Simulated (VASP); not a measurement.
Wanted: the native input for a VASP 6.6.1 run.

```yaml
Task: single point
Functional: PBE
Potentials_or_basis: VASP PAW PBE potentials, release 64 (Fr_sv, Cl)
Cutoff: 500 eV
k_mesh: 6 × 6 × 6
Occupations: gaussian, width 0.05 eV
Spin: no spin polarisation
Dipole_correction: no
Further_INCAR_settings: ALGO = Normal; EDIFF = 1e-06; NBANDS = 15
```

The structure of FrCl lies in POSCAR:

```
FrCl
1.0
    0.0000000000      3.6142668521      3.6142668521
    3.6142668521      0.0000000000      3.6142668521
    3.6142668521      3.6142668521      0.0000000000
Fr Cl
1 1
Direct
    0.5000000000      0.5000000000      0.5000000000
    0.0000000000      0.0000000000      0.0000000000
```

These files were run (other wordings do the same):

INCAR

```
PREC = Accurate
ENCUT = 500
EDIFF = 1E-6
ISMEAR = 0
SIGMA = 0.05
LREAL = F
LASPH = T
NELM = 120
ALGO = Normal
ISIF = 2
LWAVE = F
LCHARG = T
GGA = PE
LELF = T
LVHAR = T
NBANDS = 15
GGA_COMPAT = F
```

KPOINTS

```
Automatic mesh
0
Gamma
  6 6 6
```

Potentials or basis: VASP PAW PBE potentials, release 64 (Fr_sv, Cl).

The run is started by

```console
$ cat potpaw_PBE.64/Fr_sv/POTCAR potpaw_PBE.64/Cl/POTCAR > POTCAR
$ mpirun -np 1 vasp_std > vasp.out
```

It gave:

The pressure is 0.0 GPa and the band gap on the k mesh is 4.22 eV (least direct gap 4.35 eV).

Caveat: spin-orbit coupling is left out, which moves the levels of the heavy elements.

Run time: 58 s on 1 thread of Intel Xeon 8259CL, on a shared host, peak memory 0.26 GiB.
